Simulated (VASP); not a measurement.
The system is Ce.

```
Ce
1.0
     0.00000    2.26119    2.26119
     2.26119    0.00000    2.26119
     2.26119    2.26119    0.00000
Ce
1
Direct
  0.00000 0.00000 0.00000
```

Base run:

| Property | Result |
| --- | --- |
| Program | VASP 6.6.1 |
| Functional | LDA |
| Potentials or basis | VASP PAW LDA potentials, release 64 (Ce) |
| Cutoff | 500 eV |
| k mesh | 12 × 12 × 12 |
| Occupations | fermi-dirac, width 0.05 eV |
| Spin | collinear spin, ferromagnetic start |
| Starting moments | [1.0] μB |

Its results: band gap on the k mesh zero (filled and empty bands overlap); pressure -0.6 GPa; net moment 0.00 μB per cell.

Problem. The run is repeated on the same cell with these changes: k mesh from 12 × 12 × 12 to 4 × 4 × 4. What comes out?

Solution. Band gap on the k mesh zero (filled and empty bands overlap); pressure -2.6 GPa; net moment 0.00 μB per cell.

Caveats: some runs use coarse meshes; the magnetic or orbital state may not be the lowest; the moments typed at the start vanished in this run; spin-orbit coupling is left out, which moves the levels of the heavy elements; semilocal functionals describe open f shells poorly, which spoils levels, moments and volumes.

Cost: of two timed runs behind this (LDA single point), the shorter needed 10 s of wall time and the longer 34 s, on one MPI rank of Intel Xeon 8481C. Launch command: `mpirun -np 1 vasp_std > vasp.out`. The hosts were shared with other jobs, which can slow a run.
